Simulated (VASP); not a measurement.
# AlN (P6_3mc) in VASP: single point with PBE

Aim: the single point of AlN with PBE.

Program: VASP 6.6.1. These are calculated values, not measurements. Logs are shortened: lines on timing, memory, paths and dates and some standing lists are left out, and cuts for length are marked.

## (1) The cell of the first run

It takes space group P6_3mc (No. 186, hexagonal). The conventional cell has a = 3.110 Å, b = 3.110 Å, c = 4.980 Å, α = 90.00°, β = 90.00°, γ = 120.00°. Within 2.5 Å of Al (site symmetry 3m) lie 4 N at 1.88 to 1.90 Å. N (site symmetry 3m) has 4 Al at 1.88 to 1.90 Å within 2.5 Å.

## (2) Single point, PBE

Contents of INCAR:

```
SYSTEM = AlN
ALGO     = Normal         ! electronic algorithm
EDIFF    = 1E-6           ! SCF threshold, eV
ENCUT    = 600            ! plane-wave cutoff, eV
GGA      = PE             ! functional
GGA_COMPAT= .False.      
ISIF     = 2              ! what is computed and relaxed
ISMEAR   = 0              ! smearing method
LASPH    = .True.         ! aspherical terms in the spheres
LCHARG   = .True.         ! write CHGCAR
LELF     = .True.         ! ELF
LREAL    = .False.        ! projectors in reciprocal space
LVHAR    = .True.       
LWAVE    = .False.        ! write WAVECAR
NBANDS   = 16             ! bands
NELM     = 120            ! most SCF steps
PREC     = Accurate       ! precision mode
SIGMA    = 0.02           ! smearing width, eV
```

Contents of KPOINTS:

```
k-points
0
Gamma
  9 9 6
  0 0 0
```

Contents of POSCAR:

```
AlN
1.0
    3.1100000000      0.0000000000      0.0000000000
   -1.5550000000      2.6933390000      0.0000000000
    0.0000000000      0.0000000000      4.9800000000
Al N
2 2
Direct
    0.3333333000      0.6666667000      0.0000000000
    0.6666667000      0.3333333000      0.5000000000
    0.3333333000      0.6666667000      0.3770000000
    0.6666667000      0.3333333000      0.8770000000
```

Potentials or basis: VASP PAW PBE potentials, release 64 (Al, N).

Run with:

```bash
$ cat potpaw_PBE.64/Al/POTCAR potpaw_PBE.64/N/POTCAR > POTCAR
$ mpirun -np 1 vasp_std > vasp.out
```

OUTCAR:

```text
SYSTEM = AlN
   EDIFF = 1E-6
   ENCUT = 600
   GGA = PE
   ISIF = 2
   ISMEAR = 0
   LASPH = .True.
   LREAL = .False.
   NELM = 120
   PREC = Accurate

 ion  position               nearest neighbor table
   1  0.333  0.667  0.000-   3 1.88   4 1.90   4 1.90   4 1.90   2 3.07   2 3.07   2 3.07   2 3.07
                             2 3.07   2 3.07
   2  0.667  0.333  0.500-   4 1.88   3 1.90   3 1.90   3 1.90   1 3.07   1 3.07   1 3.07   1 3.07
                             1 3.07   1 3.07
   3  0.333  0.667  0.377-   1 1.88   2 1.90   2 1.90   2 1.90
   4  0.667  0.333  0.877-   2 1.88   1 1.90   1 1.90   1 1.90

  LATTYP: Found a hexagonal cell.
 ALAT       =     3.1100000000
 C/A-ratio  =     1.6012861736

  Lattice vectors:

 A1 = (   3.1100000000,   0.0000000000,   0.0000000000)
 A2 = (  -1.5550000000,   2.6933390000,   0.0000000000)
 A3 = (   0.0000000000,   0.0000000000,   4.9800000000)

Analysis of symmetry for initial positions (statically):
=====================================================================
 Subroutine PRICEL returns:
 Original cell was already a primitive cell.

 Routine SETGRP: Setting up the symmetry group for a
 hexagonal supercell.

 Subroutine GETGRP returns: Found 12 space group operations
 (whereof  6 operations were pure point group operations)
 out of a pool of 24 trial point group operations.

The static configuration has the point symmetry C_3v.
 The point group associated with its full space group is C_6v.

Analysis of symmetry for dynamics (positions and initial velocities):
=====================================================================
 Subroutine PRICEL returns:
 Original cell was already a primitive cell.

 Routine SETGRP: Setting up the symmetry group for a
 hexagonal supercell.

 Subroutine GETGRP returns: Found 12 space group operations
 (whereof  6 operations were pure point group operations)
 out of a pool of 24 trial point group operations.

The dynamic configuration has the point symmetry C_3v.
 The point group associated with its full space group is C_6v.

 Subroutine INISYM returns: Found 12 space group operations
 (whereof  6 operations are pure point group operations),
 and found     1 'primitive' translations

----------------------------------------------------------------------------------------

                                     Primitive cell

  volume of cell :      41.7139

  direct lattice vectors                    reciprocal lattice vectors
     3.110000000  0.000000000  0.000000000     0.321543408  0.185643174  0.000000000
    -1.555000000  2.693339000  0.000000000     0.000000000  0.371286348  0.000000000
     0.000000000  0.000000000  4.980000000     0.000000000  0.000000000  0.200803213

  length of vectors
     3.110000000  3.109999995  4.980000000     0.371286347  0.371286348  0.200803213

  position of ions in fractional coordinates (direct lattice)
     0.333333300  0.666666700  0.000000000
     0.666666700  0.333333300  0.500000000
     0.333333300  0.666666700  0.377000000
     0.666666700  0.333333300  0.877000000

  ion indices of the primitive-cell ions
   primitive index   ion index
                 1           1
                 2           2
                 3           3
                 4           4

----------------------------------------------------------------------------------------

 KPOINTS: k-points

Automatic generation of k-mesh.
 Grid dimensions read from file:
 generate k-points for:    9    9    6

 Generating k-lattice:

  Cartesian coordinates                     Fractional coordinates (reciprocal lattice)
     0.035727045  0.020627019  0.000000000     0.111111111  0.000000000  0.000000000
     0.000000000  0.041254039  0.000000000     0.000000000  0.111111111  0.000000000
     0.000000000  0.000000000  0.033467202     0.000000000  0.000000000  0.166666667

  Length of vectors
     0.041254039  0.041254039  0.033467202

  Shift w.r.t. Gamma in fractional coordinates (k-lattice)
     0.000000000  0.000000000  0.000000000

 Subroutine IBZKPT returns following result:
 ===========================================

 Found     48 irreducible k-points:

 Following reciprocal coordinates:
            Coordinates               Weight
  0.000000  0.000000  0.000000      1.000000
  0.111111  0.000000  0.000000      6.000000
  0.222222  0.000000  0.000000      6.000000
  0.333333 -0.000000  0.000000      6.000000
  0.444444  0.000000  0.000000      6.000000
  0.111111  0.111111  0.000000      6.000000
[... 16 lines left out ...]
  0.333333  0.222222  0.166667     24.000000
  0.333333  0.333333  0.166667      4.000000
 [... further k-points ...]
   k-points           NKPTS =     48   k-points in BZ     NKDIM =     48   number of bands    NBANDS=     16
   number of dos      NEDOS =    301   number of ions     NIONS =      4
   total plane-waves  NPLWV =  31360
   dimension x,y,z NGX =    28 NGY =   28 NGZ =   40
   dimension x,y,z NGXF=    56 NGYF=   56 NGZF=   80
   ions per type =               2   2
   NGX,Y,Z   is equivalent  to a cutoff of  14.97, 14.97, 13.35 a.u.
   NGXF,Y,Z  is equivalent  to a cutoff of  29.93, 29.93, 26.71 a.u.
 SYSTEM =  AlN
   PREC   = accura    normal or accurate (medium, high low for compatibility)
   ISTART =      0    job   : 0-new  1-cont  2-samecut
   ICHARG =      2    charge: 1-file 2-atom 10-const
   ISPIN  =      1    spin polarized calculation?
   LNONCOLLINEAR =      F non collinear calculations
   LSORBIT =      F    spin-orbit coupling
   LASPH  =      T    aspherical Exc in radial PAW
   ENCUT  =  600.0 eV  44.10 Ry    6.64 a.u.   6.21  6.21  9.95*2*pi/ulx,y,z
   NELM   =    120;   NELMIN=  2; NELMDL= -5     # of ELM steps
   EDIFF  = 0.1E-05   stopping-criterion for ELM
   LREAL  =      F    real-space projection
[... 7 lines left out ...]
   TEBEG  =    0.0;   TEEND  =   0.0 temperature during run
   PSTRESS=    0.0 pullay stress
   NELECT =      16.0000    total number of electrons
   NUPDOWN=      -1.0000    fix difference up-down
   EMIN   =  10.00;   EMAX   =-10.00  energy-range for DOS
   EFERMI =   0.00;   METHOD = LEGACY
   ISMEAR =     0;   SIGMA  =   0.02  broadening in eV -4-tet -1-fermi 0-gaus
   EFERMI_NEDOS =   21; number of points for ismear=-14 and -15
   IALGO  =     38    algorithm
   IMIX   =      4    mixing-type and parameters
     AMIX     =   0.40;   BMIX     =  1.00
     AMIX_MAG =   1.60;   BMIX_MAG =  1.00
  volume/ion in A,a.u.               =      10.43        70.37
  Fermi-wavevector in a.u.,A,eV,Ry     =   1.189473  2.247778 19.250148  1.414846
  Thomas-Fermi vector in A             =   2.325579
   LORBIT       =      0    0 simple, 1 ext, 2 COOP (PROOUT), +10 PAW based schemes
   GGA     = PE    functional components
   LHFCALC =     F    Hartree Fock is set to
   AEXX    =    0.0000 exact exchange contribution
   IVDW    =     0    specifies the selected vdW correction
   LEPSILON=     F    determine dielectric tensor
   LRPA    =     F    only Hartree local field effects (RPA)
 non-spin polarized calculation
 Gauss-broadening in eV      SIGMA  =   0.02
  energy-cutoff  :      600.00
  volume of cell :       41.71
 maximum number of plane-waves:      1412
 NGX is ok and might be reduce to    28

 number of electron      16.0000002 magnetization

 Free energy of the ion-electron system (eV)
  ---------------------------------------------------
  ext. energy  EPLUGINS =         0.00000000
  ---------------------------------------------------
  free energy    TOTEN  =       -29.76572169 eV

  energy without entropy =      -29.76572169  energy(sigma->0) =      -29.76572169

 E-fermi :   6.2427     XC(G=0): -10.9163

 val. band max:        6.0907133059   @ k =   0.0000   0.0000   0.0000
 cond. band min:      10.3795098564   @ k =   0.0000   0.0000   0.0000
 fundamental gap:      4.2887965505
 Fermi energy:         6.2426793087

 k-point     1 :       0.0000    0.0000    0.0000
  band No.  band energies     occupation
      1      -9.0305      2.00000
      2      -6.8768      2.00000
      3       0.1402      2.00000
      4       5.3327      2.00000
      5       5.3327      2.00000
      6       5.9829      2.00000
[... 8 lines left out ...]
     15      19.3544      0.00000
     16      19.3544      0.00000

 k-point     2 :       0.1111    0.0000    0.0000
  band No.  band energies     occupation
      1      -8.8737      2.00000
      2      -6.7893      2.00000
      3       0.3269      2.00000
      4       4.6238      2.00000
      5       5.1335      2.00000
      6       5.2983      2.00000
[... 8 lines left out ...]
     15      19.2146      0.00000
     16      19.3241      0.00000

 k-point     3 :       0.2222    0.0000    0.0000
  band No.  band energies     occupation
      1      -8.4288      2.00000
      2      -6.5702      2.00000
      3       0.8688      2.00000
      4       3.1155      2.00000
      5       4.0399      2.00000
      6       4.7245      2.00000
[... 8 lines left out ...]
     15      18.3666      0.00000
     16      19.1286      0.00000

 k-point     4 :       0.3333   -0.0000    0.0000
  band No.  band energies     occupation
      1      -7.7879      2.00000
      2      -6.3591      2.00000
      3       1.6614      2.00000
      4       1.7172      2.00000
      5       2.8590      2.00000
      6       4.3441      2.00000
[... 8 lines left out ...]
     15      18.3035      0.00000
     16      20.5911      0.00000
[... 324 lines left out ...]
 k-point    22 :       0.2222    0.2222    0.1667
  band No.  band energies     occupation
      1      -7.3803      2.00000
      2      -6.3736      2.00000
      3       1.5636      2.00000
      4       1.8192      2.00000
      5       3.0677      2.00000
      6       3.5156      2.00000
[... 8 lines left out ...]
     15      18.4511      0.00000
     16      21.1575      0.00000

 k-point    23 :       0.3333    0.2222    0.1667
  band No.  band energies     occupation
      1      -6.8606      2.00000
      2      -6.3652      2.00000
      3       1.1731      2.00000
      4       1.8520      2.00000
      5       2.6662      2.00000
      6       3.6561      2.00000
[... 8 lines left out ...]
     15      19.0121      0.00000
     16      20.9963      0.00000

 k-point    24 :       0.3333    0.3333    0.1667
  band No.  band energies     occupation
      1      -6.5188      2.00000
      2      -6.5188      2.00000
      3       1.4728      2.00000
      4       1.9925      2.00000
      5       1.9925      2.00000
      6       3.4976      2.00000
[... 8 lines left out ...]
     15      19.3183      0.00000
     16      21.2469      0.00000

 [... further k-points ...]

------------------------ aborting loop because EDIFF is reached ----------------------------------------

  FORCE on cell =-STRESS in cart. coord.  units (eV):
  Direction    XX          YY          ZZ          XY          YZ          ZX
  --------------------------------------------------------------------------------------
  -------------------------------------------------------------------------------------
  Total        0.7063638      0.7063638      1.6299985      0.0000000      0.0000000      0.0000000
  in kB       27.1305288     27.1305287     62.6061568      0.0000000      0.0000000      0.0000000
  external PRESSURE =      38.9557381 kB  Pullay stress =       0.0000000 kB

 VOLUME and BASIS-vectors are now :
 -----------------------------------------------------------------------------
  energy-cutoff  :      600.00
  volume of cell :       41.71
      direct lattice vectors                 reciprocal lattice vectors
     3.110000000  0.000000000  0.000000000     0.321543408  0.185643174  0.000000000
    -1.555000000  2.693339000  0.000000000     0.000000000  0.371286348  0.000000000
     0.000000000  0.000000000  4.980000000     0.000000000  0.000000000  0.200803213

 POSITION                                       TOTAL-FORCE (eV/Angst)
 -----------------------------------------------------------------------------------
     -0.00000      1.79556      0.00000        -0.000000      0.000000     -0.329287
      1.55500      0.89778      2.49000        -0.000000      0.000000     -0.329287
     -0.00000      1.79556      1.87746         0.000000      0.000000      0.329287
      1.55500      0.89778      4.36746         0.000000     -0.000000      0.329287
 -----------------------------------------------------------------------------------
    total drift:                               -0.000087      0.000050      0.000664

  FREE ENERGIE OF THE ION-ELECTRON SYSTEM (eV)
  ---------------------------------------------------
  free  energy   TOTEN  =       -29.7657216868 eV

  energy  without entropy=      -29.7657216868  energy(sigma->0) =      -29.76572169
```

It took 39 s on 1 thread of AMD EPYC (Zen 3), shared host; peak memory 0.16 GiB.

What came out:

```
Free energy            : -29.7657 eV
Pressure               : 3.9 GPa
Largest force          : 0.329 eV/Å
Band gap on the k mesh : 4.29 eV
```

Forces on the atoms (eV/Å):
```
Al   0.000  0.000 -0.329
Al   0.000  0.000 -0.329
N    0.000  0.000  0.329
N    0.000  0.000  0.329
```

Caveat: the cell stands under pressure.
